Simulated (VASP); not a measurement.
BiO:

```
CELL_PARAMETERS angstrom
1.99990 1.15464 3.12233
-1.99990 1.15464 3.12233
0.00000 -2.30928 3.12233
ATOMIC_POSITIONS crystal
Bi 0.00727 0.00727 0.00727
O 0.26773 0.26773 0.26773
```

Program: VASP 6.6.1. Alike in all runs: task single point; potentials or basis VASP PAW PBE potentials, release 64 (Bi_d, O); cell as given; cutoff (eV) 600; smearing gaussian 0.1 eV.

Question: Order these runs on this cell by their pressure, lowest first.
A. level PBE; spin off; k mesh 3 × 3 × 3
B. level revPBE; spin off; k mesh 6 × 6 × 6
C. level RPBE+D3(BJ); spin collinear; k mesh 1 × 6 × 1, shifted
D. level BLYP; spin collinear; k mesh 3 × 3 × 3

Answer: C (-13.7 GPa), A (-0.2 GPa), B (2.0 GPa), D (3.7 GPa).

Caveats: some runs use coarse meshes; the PAW data sets were made with another functional, which shifts forces and pressure a little (at least some runs); an odd number of electrons without spin polarisation forces a metal (at least some runs); a magnetic or distorted state may lie lower (at least some runs); a moment this small can come from the mesh or the smearing (at least some runs); the dispersion term is far too large for a dense solid, which distorts pressure and volume (at least some runs).

Wall-clock times with 2 atoms in the input: PBE single point, 6.6 s; RPBE+D3(BJ) single point, 12 s; revPBE single point, 20 s; BLYP single point, 26 s. They ran on one MPI rank of Intel Xeon Platinum 8259CL (Skylake/Cascade Lake). The times give a sense of scale, and aren't a controlled comparison. The hosts were shared with other jobs, which can slow a run.
